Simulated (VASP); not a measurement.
# WSe2 in VASP: single point with PBEsol+D3(BJ)

Aim: the single point of WSe2 with PBEsol+D3(BJ).

All numbers are computed with VASP 6.6.1; they aren't measurements. Logs are shortened: lines on timing, memory, paths and dates and some standing lists are left out, and cuts for length are marked.

### 1 The cell of the first run

The cell holds a slab with vacuum, 3 atoms: a = 3.280 Å, b = 3.280 Å, c = 24.420 Å, α = 90.00°, β = 90.00°, γ = 120.00°.

### 2 Single point, PBEsol+D3(BJ)

The input, INCAR:

```
SYSTEM = WSe2
PREC = Accurate
ENCUT = 400
EDIFF = 1E-6
ISMEAR = 0
SIGMA = 0.04
LREAL = .FALSE.
LASPH = .TRUE.
NELM = 120
ALGO = Normal
ISIF = 2
LWAVE = .FALSE.
LCHARG = .FALSE.
LDIPOL = .TRUE.
IDIPOL = 3
DIPOL = 0.5 0.5 0.375
GGA = PS
IVDW = 12
NBANDS = 20
GGA_COMPAT = .FALSE.
NELMDL = -8
```

The input, KPOINTS:

```
Automatic mesh
0
G
  12 12 1
  0 0 0
```

The input, POSCAR:

```
WSe2
1.0
    3.2803609098      0.0000000000      0.0000000000
   -1.6401804549      2.8408758815      0.0000000000
    0.0000000000      0.0000000000     24.4200000000
Se W
2 1
Direct
    0.6666666667      0.3333333333      0.3063822715
    0.6666666667      0.3333333333      0.4426647375
    0.3333333333      0.6666666667      0.3746043440
```

Potentials or basis: VASP PAW PBE potentials, release 64 (Se, W_sv).

On the command line:

```bash
cat potpaw_PBE.64/Se/POTCAR potpaw_PBE.64/W_sv/POTCAR > POTCAR
mpirun -np 1 vasp_std > vasp.out
```

OUTCAR:

```text
SYSTEM = WSe2
   PREC = Accurate
   ENCUT = 400
   EDIFF = 1E-6
   ISMEAR = 0
   LREAL = .FALSE.
   LASPH = .TRUE.
   NELM = 120
   ISIF = 2
   GGA = PS
   IVDW = 12
   NELMDL = -8
 IVDW          = 12

 ion  position               nearest neighbor table
   1  0.667  0.333  0.306-   3 2.52   3 2.52   3 2.52
   2  0.667  0.333  0.443-   3 2.52   3 2.52   3 2.52
   3  0.333  0.667  0.375-   2 2.52   2 2.52   2 2.52   1 2.52   1 2.52   1 2.52

  LATTYP: Found a hexagonal cell.
 ALAT       =     3.2803609098
 C/A-ratio  =     7.4443028287

  Lattice vectors:

 A1 = (   3.2803609098,   0.0000000000,   0.0000000000)
 A2 = (  -1.6401804549,   2.8408758815,   0.0000000000)
 A3 = (   0.0000000000,   0.0000000000,  24.4200000000)

Analysis of symmetry for initial positions (statically):
=====================================================================
 Subroutine PRICEL returns:
 Original cell was already a primitive cell.

 Routine SETGRP: Setting up the symmetry group for a
 hexagonal supercell.

 Subroutine GETGRP returns: Found  6 space group operations
 (whereof  6 operations were pure point group operations)
 out of a pool of 24 trial point group operations.

The static configuration has the point symmetry C_3v.

Analysis of symmetry for dynamics (positions and initial velocities):
=====================================================================
 Subroutine PRICEL returns:
 Original cell was already a primitive cell.

 Routine SETGRP: Setting up the symmetry group for a
 hexagonal supercell.

 Subroutine GETGRP returns: Found  6 space group operations
 (whereof  6 operations were pure point group operations)
 out of a pool of 24 trial point group operations.

The dynamic configuration has the point symmetry C_3v.

 Subroutine INISYM returns: Found  6 space group operations
 (whereof  6 operations are pure point group operations),
 and found     1 'primitive' translations

----------------------------------------------------------------------------------------

                                     Primitive cell

  volume of cell :     227.5724

  direct lattice vectors                    reciprocal lattice vectors
     3.280360910  0.000000000  0.000000000     0.304844506  0.176002057  0.000000000
    -1.640180455  2.840875882  0.000000000     0.000000000  0.352004115  0.000000000
     0.000000000  0.000000000 24.420000000     0.000000000  0.000000000  0.040950041

  length of vectors
     3.280360910  3.280360910 24.420000000     0.352004115  0.352004115  0.040950041

  position of ions in fractional coordinates (direct lattice)
     0.666666667  0.333333333  0.306382271
     0.666666667  0.333333333  0.442664738
     0.333333333  0.666666667  0.374604344

  ion indices of the primitive-cell ions
   primitive index   ion index
                 1           1
                 2           2
                 3           3

----------------------------------------------------------------------------------------

 KPOINTS: Automatic mesh

Automatic generation of k-mesh.
 Grid dimensions read from file:
 generate k-points for:   12   12    1

 Generating k-lattice:

  Cartesian coordinates                     Fractional coordinates (reciprocal lattice)
     0.025403709  0.014666838  0.000000000     0.083333333 -0.000000000  0.000000000
     0.000000000  0.029333676  0.000000000     0.000000000  0.083333333  0.000000000
     0.000000000  0.000000000  0.040950041     0.000000000  0.000000000  1.000000000

  Length of vectors
     0.029333676  0.029333676  0.040950041

  Shift w.r.t. Gamma in fractional coordinates (k-lattice)
     0.000000000  0.000000000  0.000000000

 Subroutine IBZKPT returns following result:
 ===========================================

 Found     19 irreducible k-points:

 Following reciprocal coordinates:
            Coordinates               Weight
  0.000000  0.000000  0.000000      1.000000
  0.083333  0.000000  0.000000      6.000000
  0.166667 -0.000000  0.000000      6.000000
  0.250000  0.000000  0.000000      6.000000
  0.333333 -0.000000  0.000000      6.000000
  0.416667 -0.000000  0.000000      6.000000
[... 11 lines left out ...]
  0.333333  0.250000  0.000000     12.000000
  0.333333  0.333333  0.000000      2.000000
   k-points           NKPTS =     19   k-points in BZ     NKDIM =     19   number of bands    NBANDS=     20
   number of dos      NEDOS =    301   number of ions     NIONS =      3
   total plane-waves  NPLWV =  92160
   dimension x,y,z NGX =    24 NGY =   24 NGZ =  160
   dimension x,y,z NGXF=    48 NGYF=   48 NGZF=  320
   ions per type =               2   1
   NGX,Y,Z   is equivalent  to a cutoff of  12.16, 12.16, 10.89 a.u.
   NGXF,Y,Z  is equivalent  to a cutoff of  24.33, 24.33, 21.78 a.u.
 SYSTEM =  WSe2
   PREC   = accura    normal or accurate (medium, high low for compatibility)
   ISTART =      0    job   : 0-new  1-cont  2-samecut
   ICHARG =      2    charge: 1-file 2-atom 10-const
   ISPIN  =      1    spin polarized calculation?
   LNONCOLLINEAR =      F non collinear calculations
   LSORBIT =      F    spin-orbit coupling
   LASPH  =      T    aspherical Exc in radial PAW
   ENCUT  =  400.0 eV  29.40 Ry    5.42 a.u.   5.35  5.35 39.82*2*pi/ulx,y,z
   NELM   =    120;   NELMIN=  2; NELMDL= -8     # of ELM steps
   EDIFF  = 0.1E-05   stopping-criterion for ELM
   LREAL  =      F    real-space projection
   EDIFFG = 0.1E-04   stopping-criterion for IOM
   NSW    =      0    number of steps for IOM
   IBRION =     -1    ionic relax: 0-MD 1-quasi-New 2-CG
   NFREE  =      0    steps in history (QN), initial steepest desc. (CG)
   ISIF   =      2    stress and relaxation
   ISYM   =      2    0-nonsym 1-usesym 2-fastsym
   POTIM  = 0.5000    time-step for ionic-motion
   TEBEG  =    0.0;   TEEND  =   0.0 temperature during run
   PSTRESS=    0.0 pullay stress
   NELECT =      26.0000    total number of electrons
   NUPDOWN=      -1.0000    fix difference up-down
   EMIN   =  10.00;   EMAX   =-10.00  energy-range for DOS
   EFERMI =   0.00;   METHOD = LEGACY
   ISMEAR =     0;   SIGMA  =   0.04  broadening in eV -4-tet -1-fermi 0-gaus
   EFERMI_NEDOS =   21; number of points for ismear=-14 and -15
   IALGO  =     38    algorithm
   IMIX   =      4    mixing-type and parameters
     AMIX     =   0.40;   BMIX     =  1.00
     AMIX_MAG =   1.60;   BMIX_MAG =  1.00
  volume/ion in A,a.u.               =      75.86       511.91
  Fermi-wavevector in a.u.,A,eV,Ry     =   0.794376  1.501153  8.585728  0.631033
  Thomas-Fermi vector in A             =   1.900496
   LORBIT       =      0    0 simple, 1 ext, 2 COOP (PROOUT), +10 PAW based schemes
   GGA     = PS    functional components
   LHFCALC =     F    Hartree Fock is set to
   AEXX    =    0.0000 exact exchange contribution
   IVDW    =    12    specifies the selected vdW correction
   LEPSILON=     F    determine dielectric tensor
   LRPA    =     F    only Hartree local field effects (RPA)
 non-spin polarized calculation
 Gauss-broadening in eV      SIGMA  =   0.04
  energy-cutoff  :      400.00
  volume of cell :      227.57
 maximum number of plane-waves:      4183
 NGX is ok and might be reduce to    24
   NGX = 11   NGY = 11   NGZ = 79

 dipolmoment           0.000000      0.000000     -0.000019 electrons x Angstroem

 number of electron      25.9999998 magnetization

 dipolmoment           0.000000      0.000000      0.000191 electrons x Angstroem

 Free energy of the ion-electron system (eV)
  ---------------------------------------------------
  ext. energy  EPLUGINS =         0.00000000
  ---------------------------------------------------
  free energy    TOTEN  =       -23.23262403 eV

  energy without entropy =      -23.23262403  energy(sigma->0) =      -23.23262403

 E-fermi :  -2.0235     XC(G=0):  -3.3101

 val. band max:       -2.2284682580   @ k =   0.3333   0.3333   0.0000
 cond. band min:      -0.5916988884   @ k =   0.3333   0.3333   0.0000
 fundamental gap:      1.6367693696
 Fermi energy:        -2.0235095727

 k-point     1 :       0.0000    0.0000    0.0000
  band No.  band energies     occupation
      1     -76.1746      2.00000
      2     -40.4342      2.00000
      3     -40.2955      2.00000
      4     -40.2955      2.00000
      5     -17.1127      2.00000
      6     -15.7901      2.00000
[... 12 lines left out ...]
     19       2.6425      0.00000
     20       2.9634      0.00000

 k-point     2 :       0.0833    0.0000    0.0000
  band No.  band energies     occupation
      1     -76.1739      2.00000
      2     -40.4310      2.00000
      3     -40.3120      2.00000
      4     -40.2993      2.00000
      5     -17.0054      2.00000
      6     -15.7373      2.00000
[... 12 lines left out ...]
     19       2.7814      0.00000
     20       3.1818      0.00000

 k-point     3 :       0.1667   -0.0000    0.0000
  band No.  band energies     occupation
      1     -76.1719      2.00000
      2     -40.4223      2.00000
      3     -40.3571      2.00000
      4     -40.3099      2.00000
      5     -16.6978      2.00000
      6     -15.5864      2.00000
[... 12 lines left out ...]
     19       3.1742      0.00000
     20       3.6224      0.00000

 k-point     4 :       0.2500    0.0000    0.0000
  band No.  band energies     occupation
      1     -76.1691      2.00000
      2     -40.4180      2.00000
      3     -40.4104      2.00000
      4     -40.3243      2.00000
      5     -16.2345      2.00000
      6     -15.3614      2.00000
[... 314 lines left out ...]
 k-point    18 :       0.3333    0.2500    0.0000
  band No.  band energies     occupation
      1     -76.1627      2.00000
      2     -40.4963      2.00000
      3     -40.4229      2.00000
      4     -40.3822      2.00000
      5     -14.8386      2.00000
      6     -14.6889      2.00000
[... 12 lines left out ...]
     19       4.9288      0.00000
     20       6.2522      0.00000

 k-point    19 :       0.3333    0.3333    0.0000
  band No.  band energies     occupation
      1     -76.1623      2.00000
      2     -40.4776      2.00000
      3     -40.4517      2.00000
      4     -40.3806      2.00000
      5     -14.7466      2.00000
      6     -14.6405      2.00000
[... 12 lines left out ...]
     19       4.2762      0.00000
     20       6.4987      0.00000

------------------------ aborting loop because EDIFF is reached ----------------------------------------

 vacuum level on the upper side and lower side of the slab       (xc-potential included)        -0.007        -0.011

 Edisp (eV)   -0.85653

 E8    (eV) :    -0.5973

  FORCE on cell =-STRESS in cart. coord.  units (eV):
  Direction    XX          YY          ZZ          XY          YZ          ZX
  --------------------------------------------------------------------------------------
  -------------------------------------------------------------------------------------
  Total      -0.91772    -0.91772     0.26024     0.00000    -0.00000    -0.00000
  in kB      -6.46102    -6.46102     1.83216     0.00000    -0.00000    -0.00000
  external pressure =       -3.70 kB  Pullay stress =        0.00 kB

 VOLUME and BASIS-vectors are now :
 -----------------------------------------------------------------------------
  energy-cutoff  :      400.00
  volume of cell :      227.57
      direct lattice vectors                 reciprocal lattice vectors
     3.280360910  0.000000000  0.000000000     0.304844506  0.176002057  0.000000000
    -1.640180455  2.840875882  0.000000000     0.000000000  0.352004115  0.000000000
     0.000000000  0.000000000 24.420000000     0.000000000  0.000000000  0.040950041

 POSITION                                       TOTAL-FORCE (eV/Angst)
 -----------------------------------------------------------------------------------
      1.64018      0.94696      7.48186        -0.000000     -0.000000     -0.057928
      1.64018      0.94696     10.80987         0.000000     -0.000000      0.117263
     -0.00000      1.89392      9.14784        -0.000000      0.000000     -0.059335
 -----------------------------------------------------------------------------------
    total drift:                                0.000000     -0.000000      0.000047

  FREE ENERGIE OF THE ION-ELECTRON SYSTEM (eV)
  ---------------------------------------------------
  free  energy   TOTEN  =       -24.0891543847 eV

  energy  without entropy=      -24.0891543847  energy(sigma->0) =      -24.08915438

 vacuum level on the upper side and lower side of the slab         2.886         2.881
```

Wall time 3.6 min (1 thread of Intel Xeon 8259CL, shared host); peak memory 0.31 GiB.

Results:

- Free energy: -24.0892 eV
- Largest force: 0.117 eV/Å
- Band gap on the k mesh: 1.64 eV
- Dispersion energy per atom: -0.286 eV

Forces on the atoms (eV/Å):
```
Se   0.000  0.000 -0.058
Se   0.000  0.000  0.117
W    0.000  0.000 -0.059
```

Caveat: the PAW data sets were made with another functional, which shifts forces and pressure a little; spin-orbit coupling is left out, which moves the levels of the heavy elements.
